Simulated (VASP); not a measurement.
# NiO (Fm-3m) in VASP: a series of runs

Runs on NiO. Level: r2SCAN. Tasks: single point.

Program: VASP 6.6.1. These are calculated values, not measurements. Logs are shortened: lines on timing, memory, paths and dates and some standing lists are left out, and cuts for length are marked.

**1. The cell of the first run**

It takes space group Fm-3m (No. 225, cubic). Conventional cell: a = 4.162 Å, b = 4.162 Å, c = 4.162 Å, α = 90.00°, β = 90.00°, γ = 90.00°. Within 2.8 Å of Ni (site symmetry m-3m) lie 6 O at 2.08 Å. Within 2.8 Å of O (site symmetry m-3m) lie 6 Ni at 2.08 Å.

**2. Single point, r2SCAN**

POSCAR

```
NiO
1.0
    0.0000000000      2.0808300000      2.0808300000
    2.0808300000      0.0000000000      2.0808300000
    2.0808300000      2.0808300000      0.0000000000
Ni O
1 1
Direct
    0.0000000000      0.0000000000      0.0000000000
    0.5000000000      0.5000000000      0.5000000000
```

INCAR.step1

```
SYSTEM = NiO
PREC     = Accurate       ! precision mode
ENCUT    = 660            ! plane-wave cutoff, eV
ISMEAR   = -1             ! smearing method
SIGMA    = 0.1            ! smearing width, eV
LREAL    = .FALSE.        ! projectors in reciprocal space
LASPH    = .TRUE.         ! aspherical terms in the spheres
NELM     = 120            ! most SCF steps
NBANDS   = 15             ! bands
GGA      = PE             ! functional
ALGO     = Normal         ! electronic algorithm
EDIFF    = 1E-5           ! SCF threshold, eV
LWAVE    = .TRUE.         ! write WAVECAR
LCHARG   = .FALSE.        ! write CHGCAR
GGA_COMPAT= .FALSE.
```

INCAR.step2

```
SYSTEM = NiO
PREC     = Accurate       ! precision mode
ENCUT    = 660            ! plane-wave cutoff, eV
EDIFF    = 1E-6           ! SCF threshold, eV
ISMEAR   = -1             ! smearing method
SIGMA    = 0.1            ! smearing width, eV
LREAL    = .FALSE.        ! projectors in reciprocal space
LASPH    = .TRUE.         ! aspherical terms in the spheres
NELM     = 120            ! most SCF steps
ALGO     = Normal         ! electronic algorithm
ISIF     = 2              ! what is computed and relaxed
LWAVE    = .FALSE.        ! write WAVECAR
LCHARG   = .TRUE.         ! write CHGCAR
METAGGA  = R2SCAN         ! meta-GGA
LMIXTAU  = .TRUE.       
LELF     = .TRUE.         ! ELF
LVHAR    = .TRUE.       
NBANDS   = 15             ! bands
ISTART   = 1            
GGA_COMPAT= .FALSE.
```

KPOINTS

```
regular mesh
0
G
  2 2 2
  0 0 0
```

Potentials or basis: VASP PAW PBE potentials, release 64 (Ni, O).

Launch:

```bash
> cat potpaw_PBE.64/Ni/POTCAR potpaw_PBE.64/O/POTCAR > POTCAR
> cp INCAR.step1 INCAR
> mpirun -np 1 vasp_std > vasp.out
> cp INCAR.step2 INCAR
> mpirun -np 1 vasp_std > vasp.out
```

OUTCAR:

```text
SYSTEM = NiO
   PREC = Accurate
   ENCUT = 660
   EDIFF = 1E-6
   ISMEAR = -1
   LREAL = .FALSE.
   LASPH = .TRUE.
   NELM = 120
   ISIF = 2
   METAGGA = R2SCAN
   ISTART = 1

 ion  position               nearest neighbor table
   1  0.000  0.000  0.000-   2 2.08   2 2.08   2 2.08   2 2.08   2 2.08   2 2.08
   2  0.500  0.500  0.500-   1 2.08   1 2.08   1 2.08   1 2.08   1 2.08   1 2.08

  LATTYP: Found a face centered cubic cell.
 ALAT       =     4.1616600000

  Lattice vectors:

 A1 = (   0.0000000000,   2.0808300000,   2.0808300000)
 A2 = (   2.0808300000,   0.0000000000,   2.0808300000)
 A3 = (   2.0808300000,   2.0808300000,   0.0000000000)

Analysis of symmetry for initial positions (statically):
=====================================================================
 Subroutine PRICEL returns:
 Original cell was already a primitive cell.

 Routine SETGRP: Setting up the symmetry group for a
 face centered cubic supercell.

 Subroutine GETGRP returns: Found 48 space group operations
 (whereof 48 operations were pure point group operations)
 out of a pool of 48 trial point group operations.

The static configuration has the point symmetry O_h .

Analysis of symmetry for dynamics (positions and initial velocities):
=====================================================================
 Subroutine PRICEL returns:
 Original cell was already a primitive cell.

 Routine SETGRP: Setting up the symmetry group for a
 face centered cubic supercell.

 Subroutine GETGRP returns: Found 48 space group operations
 (whereof 48 operations were pure point group operations)
 out of a pool of 48 trial point group operations.

The dynamic configuration has the point symmetry O_h .

 Subroutine INISYM returns: Found 48 space group operations
 (whereof 48 operations are pure point group operations),
 and found     1 'primitive' translations

----------------------------------------------------------------------------------------

                                     Primitive cell

  volume of cell :      18.0194

  direct lattice vectors                    reciprocal lattice vectors
     0.000000000  2.080830000  2.080830000    -0.240288731  0.240288731  0.240288731
     2.080830000  0.000000000  2.080830000     0.240288731 -0.240288731  0.240288731
     2.080830000  2.080830000  0.000000000     0.240288731  0.240288731 -0.240288731

  length of vectors
     2.942738007  2.942738007  2.942738007     0.416192290  0.416192290  0.416192290

  position of ions in fractional coordinates (direct lattice)
     0.000000000  0.000000000  0.000000000
     0.500000000  0.500000000  0.500000000

  ion indices of the primitive-cell ions
   primitive index   ion index
                 1           1
                 2           2

----------------------------------------------------------------------------------------

 KPOINTS: regular mesh

Automatic generation of k-mesh.
 Grid dimensions read from file:
 generate k-points for:    2    2    2

 Generating k-lattice:

  Cartesian coordinates                     Fractional coordinates (reciprocal lattice)
    -0.120144365  0.120144365  0.120144365     0.500000000  0.000000000  0.000000000
     0.120144365 -0.120144365  0.120144365     0.000000000  0.500000000  0.000000000
     0.120144365  0.120144365 -0.120144365     0.000000000  0.000000000  0.500000000

  Length of vectors
     0.208096145  0.208096145  0.208096145

  Shift w.r.t. Gamma in fractional coordinates (k-lattice)
     0.000000000  0.000000000  0.000000000

 Subroutine IBZKPT returns following result:
 ===========================================

 Found      3 irreducible k-points:

 Following reciprocal coordinates:
            Coordinates               Weight
  0.000000  0.000000  0.000000      1.000000
  0.500000  0.000000  0.000000      4.000000
  0.500000  0.500000  0.000000      3.000000
   k-points           NKPTS =      3   k-points in BZ     NKDIM =      3   number of bands    NBANDS=     15
   number of dos      NEDOS =    301   number of ions     NIONS =      2
   total plane-waves  NPLWV =  21952
   dimension x,y,z NGX =    28 NGY =   28 NGZ =   28
   dimension x,y,z NGXF=    56 NGYF=   56 NGZF=   56
   ions per type =               1   1
   NGX,Y,Z   is equivalent  to a cutoff of  15.82, 15.82, 15.82 a.u.
   NGXF,Y,Z  is equivalent  to a cutoff of  31.64, 31.64, 31.64 a.u.
 SYSTEM =  NiO
   PREC   = accura    normal or accurate (medium, high low for compatibility)
   ISTART =      1    job   : 0-new  1-cont  2-samecut
   ICHARG =      0    charge: 1-file 2-atom 10-const
   ISPIN  =      1    spin polarized calculation?
   LNONCOLLINEAR =      F non collinear calculations
   LSORBIT =      F    spin-orbit coupling
   LASPH  =      T    aspherical Exc in radial PAW
   ENCUT  =  660.0 eV  48.51 Ry    6.96 a.u.   6.16  6.16  6.16*2*pi/ulx,y,z
   NELM   =    120;   NELMIN=  2; NELMDL=  0     # of ELM steps
   EDIFF  = 0.1E-05   stopping-criterion for ELM
   LREAL  =      F    real-space projection
   EDIFFG = 0.1E-04   stopping-criterion for IOM
   NSW    =      0    number of steps for IOM
   IBRION =     -1    ionic relax: 0-MD 1-quasi-New 2-CG
   NFREE  =      0    steps in history (QN), initial steepest desc. (CG)
   ISIF   =      2    stress and relaxation
   ISYM   =      2    0-nonsym 1-usesym 2-fastsym
   POTIM  = 0.5000    time-step for ionic-motion
   TEBEG  =    0.0;   TEEND  =   0.0 temperature during run
   PSTRESS=    0.0 pullay stress
   NELECT =      16.0000    total number of electrons
   NUPDOWN=      -1.0000    fix difference up-down
   EMIN   =  10.00;   EMAX   =-10.00  energy-range for DOS
   EFERMI =   0.00;   METHOD = LEGACY
   ISMEAR =    -1;   SIGMA  =   0.10  broadening in eV -4-tet -1-fermi 0-gaus
   EFERMI_NEDOS =   21; number of points for ismear=-14 and -15
   IALGO  =     38    algorithm
   IMIX   =      4    mixing-type and parameters
     AMIX     =   0.40;   BMIX     =  1.00
     AMIX_MAG =   1.60;   BMIX_MAG =  1.00
  volume/ion in A,a.u.               =       9.01        60.80
  Fermi-wavevector in a.u.,A,eV,Ry     =   1.573505  2.973494 33.686925  2.475919
  Thomas-Fermi vector in A             =   2.674780
   LORBIT       =      0    0 simple, 1 ext, 2 COOP (PROOUT), +10 PAW based schemes
   METAGGA = R2SCAN    functional components
   LHFCALC =     F    Hartree Fock is set to
   AEXX    =    0.0000 exact exchange contribution
   IVDW    =     0    specifies the selected vdW correction
   LEPSILON=     F    determine dielectric tensor
   LRPA    =     F    only Hartree local field effects (RPA)
 non-spin polarized calculation
  energy-cutoff  :      660.00
  volume of cell :       18.02
 maximum number of plane-waves:       701
 NGX is ok and might be reduce to    28
   NGX = 13   NGY = 13   NGZ = 13

 number of electron      15.9999997 magnetization

 Free energy of the ion-electron system (eV)
  ---------------------------------------------------
  ext. energy  EPLUGINS =         0.00000000
  ---------------------------------------------------
  free energy    TOTEN  =       -19.65573011 eV

  energy without entropy =      -19.65546758  energy(sigma->0) =      -19.65559884

 E-fermi :   8.5979     XC(G=0): -13.4287

 val. band max:        7.7279290463   @ k =   0.5000   0.5000   0.0000
 cond. band min:       9.5634572919   @ k =   0.5000   0.0000   0.0000
 fundamental gap:      1.8355282456
 Fermi energy:         8.5978807359

 k-point     1 :       0.0000    0.0000    0.0000
  band No.  band energies     occupation
      1     -13.8410      2.00000
      2       4.4742      2.00000
      3       4.4742      2.00000
      4       4.4742      2.00000
      5       6.0598      2.00000
      6       6.0598      2.00000
      7       6.0598      2.00000
      8       6.7730      2.00000
      9       6.7731      2.00000
     10      10.0878      0.00000
     11      26.5224      0.00000
     12      27.7832      0.00000
     13      27.7832      0.00000
     14      27.7832      0.00000
     15      31.8126      0.00000

 k-point     2 :       0.5000    0.0000    0.0000
  band No.  band energies     occupation
      1     -12.5199      2.00000
      2      -0.6032      2.00000
      3       2.2331      2.00000
      4       2.2331      2.00000
      5       6.9192      2.00000
      6       6.9192      2.00000
      7       7.2667      2.00000
      8       9.5635      0.00013
      9       9.5635      0.00013
     10      14.1663      0.00000
     11      18.8633      0.00000
     12      22.9430      0.00000
     13      22.9430      0.00000
     14      30.4567      0.00000
     15      35.1203      0.00000

 k-point     3 :       0.5000    0.5000    0.0000
  band No.  band energies     occupation
      1     -12.4578      2.00000
      2       0.5959      2.00000
      3       3.1746      2.00000
      4       3.1746      2.00000
      5       5.0878      2.00000
      6       7.1608      2.00000
      7       7.1608      2.00000
      8       7.1841      2.00000
      9       7.7279      1.99967
     10      15.0255      0.00000
     11      19.3427      0.00000
     12      20.9629      0.00000
     13      25.7967      0.00000
     14      25.7967      0.00000
     15      38.0213      0.00000

------------------------ aborting loop because EDIFF is reached ----------------------------------------

  FORCE on cell =-STRESS in cart. coord.  units (eV):
  Direction    XX          YY          ZZ          XY          YZ          ZX
  --------------------------------------------------------------------------------------
  -------------------------------------------------------------------------------------
  Total       -1.7022829     -1.7022829     -1.7022829     -0.0000000     -0.0000000     -0.0000000
  in kB     -151.3569997   -151.3569997   -151.3569997     -0.0000000     -0.0000000     -0.0000000
  external PRESSURE =    -151.3569997 kB  Pullay stress =       0.0000000 kB

 VOLUME and BASIS-vectors are now :
 -----------------------------------------------------------------------------
  energy-cutoff  :      660.00
  volume of cell :       18.02
      direct lattice vectors                 reciprocal lattice vectors
     0.000000000  2.080830000  2.080830000    -0.240288731  0.240288731  0.240288731
     2.080830000  0.000000000  2.080830000     0.240288731 -0.240288731  0.240288731
     2.080830000  2.080830000  0.000000000     0.240288731  0.240288731 -0.240288731

 POSITION                                       TOTAL-FORCE (eV/Angst)
 -----------------------------------------------------------------------------------
      0.00000      0.00000      0.00000         0.000000     -0.000000     -0.000000
      2.08083      2.08083      2.08083        -0.000000      0.000000      0.000000
 -----------------------------------------------------------------------------------
    total drift:                                0.000000      0.000000      0.000000

  FREE ENERGIE OF THE ION-ELECTRON SYSTEM (eV)
  ---------------------------------------------------
  free  energy   TOTEN  =       -19.6557301088 eV

  energy  without entropy=      -19.6554675787  energy(sigma->0) =      -19.65559884
```

It took 36 s on 1 thread of Intel Xeon 8259CL, shared host; peak memory 0.16 GiB.

Results:

```
Free energy            : -19.6557 eV
Pressure               : -15.1 GPa
Band gap on the k mesh : zero (band 8 reaches 9.56 eV, above the bottom of band 9 at 6.77 eV)
```

Caveat: the k points lie up to 1.31 Å⁻¹ apart; the PAW data sets were made with another functional, which shifts forces and pressure a little; the run has no spin polarisation; semilocal functionals often make such compounds metallic where correlation or magnetic order opens a gap, which also shifts bond lengths. Spin polarisation is off, so any magnetic state and its effect on volume and gap are missing.

**3. Single point, r2SCAN, collinear spin, ferromagnetic start**

POSCAR is that of step 2.

INCAR.step1

```
ALGO = Normal ; EDIFF = 1E-5
ENCUT = 660 ; GGA = PE
GGA_COMPAT = F ; ISMEAR = -1
ISPIN = 2 ; LASPH = T
LCHARG = F ; LMAXMIX = 4
LREAL = F ; LWAVE = T
MAGMOM = 2 0 ; NBANDS = 19
NELM = 200 ; PREC = Accurate
SIGMA = 0.1
```

INCAR.step2

```
ALGO = Normal ; EDIFF = 1E-6
ENCUT = 660 ; GGA_COMPAT = F
ISIF = 2 ; ISMEAR = -1
ISPIN = 2 ; ISTART = 1
LASPH = T ; LCHARG = F
LMAXMIX = 4 ; LMIXTAU = T
LORBIT = 11 ; LREAL = F
LWAVE = F ; MAGMOM = 2 0
METAGGA = R2SCAN ; NBANDS = 19
NELM = 200 ; PREC = Accurate
SIGMA = 0.1
```

KPOINTS

```
k-points
0
Gamma
  2 2 2
```

Potentials or basis: VASP PAW PBE potentials, release 64 (Ni, O).

Launch:

```bash
> cat potpaw_PBE.64/Ni/POTCAR potpaw_PBE.64/O/POTCAR > POTCAR
> cp INCAR.step1 INCAR
> mpirun -np 1 vasp_std > vasp.out
> cp INCAR.step2 INCAR
> mpirun -np 1 vasp_std > vasp.out
```

It took 60 s on 1 thread of Intel Xeon 8259CL, shared host; peak memory 0.18 GiB.

The run converged. Its results:

```yaml
Free_energy: -19.6557 eV
Pressure: -15.1 GPa
Band_gap_on_the_k_mesh: zero (filled and empty bands overlap)
Net_moment: 0.00 μB per cell
Valence_electrons_inside_the_program's_atomic_spheres: Ni 9.11; O 4.98
```

Levels at points of the mesh, in eV from the Fermi level:
Spin up:
```tsv
k point	band 6	band 7	band 8	band 9	band 10	band 11	band 12	band 13
(0.00, 0.00, 0.00)	-2.54	-2.54	-1.82	-1.82	1.49	17.92	19.19	19.19
(0.50, 0.00, 0.00)	-1.68	-1.33	0.97	0.97	5.57	10.27	14.35	14.35
(0.50, 0.50, 0.00)	-1.44	-1.44	-1.41	-0.87	6.43	10.74	12.37	17.20
```
Spin down:
```
           k point  band 6  band 7  band 8  band 9  band 10  band 11  band 12  band 13
(0.00, 0.00, 0.00)   -2.54   -2.54   -1.82   -1.82     1.49    17.92    19.19    19.19
(0.50, 0.00, 0.00)   -1.68   -1.33    0.97    0.97     5.57    10.27    14.35    14.35
(0.50, 0.50, 0.00)   -1.44   -1.44   -1.41   -0.87     6.43    10.74    12.37    17.20
```

Caveat: the k points lie up to 1.31 Å⁻¹ apart; the starting moments collapsed, and a magnetic state may lie lower; the PAW data sets were made with another functional, which shifts forces and pressure a little; semilocal functionals often make such compounds metallic where correlation or magnetic order opens a gap, which also shifts bond lengths. With open d or f shells a metallic result of r2SCAN can be an artefact of self-interaction; +U or a hybrid may open a gap.
